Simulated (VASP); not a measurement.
# Ag: single point with PBEsol

System: Ag, a slab with vacuum.

```
Ag
1.0
     2.92611    0.00000    0.00000
    -1.46305    2.53408    0.00000
     0.00000    0.00000   30.00200
Ag
4
Direct
  0.33333 0.66667 0.56446
  0.00000 0.00000 0.64214
  0.66667 0.33333 0.71919
  0.33333 0.66667 0.79552
```

| Quantity | Value |
| --- | --- |
| Program | VASP 6.6.1 |
| Task | single point |
| Functional | PBEsol |
| Potentials or basis | VASP PAW PBE potentials, release 64 (Ag) |
| Cutoff | 400 eV |
| k mesh | 15 × 15 × 1 |
| Occupations | methfessel-paxton, width 0.1 eV |
| Spin | no spin polarisation |
| Dipole correction | yes |
| Further INCAR settings | ALGO = Normal; EDIFF = 1e-06; NBANDS = 30; NELMDL = -8 |

The largest force is 0.180 eV/Å and the band gap on the k mesh is zero (bands 22 and 23 overlap by 6.24 eV).

Forces in eV/Å, atoms in the order of the input:
```
Ag   0.000  0.000  0.180
Ag   0.000  0.000 -0.124
Ag   0.000  0.000 -0.005
Ag   0.000  0.000 -0.051
```

Levels at points of the mesh, in eV from the Fermi level:
| k point | band 19 | band 20 | band 21 | band 22 | band 23 | band 24 | band 25 | band 26 |
| --- | --- | --- | --- | --- | --- | --- | --- | --- |
| (0.00, 0.00, 0.00) | -3.39 | -3.32 | -3.32 | -3.08 | -3.08 | -0.96 | 0.28 | 4.13 |

Run time: 4.6 min on 1 thread of Intel Xeon 8481C (shared host), peak memory 0.31 GiB.

Caveat: the PAW data sets were made with another functional, which shifts forces and pressure a little.
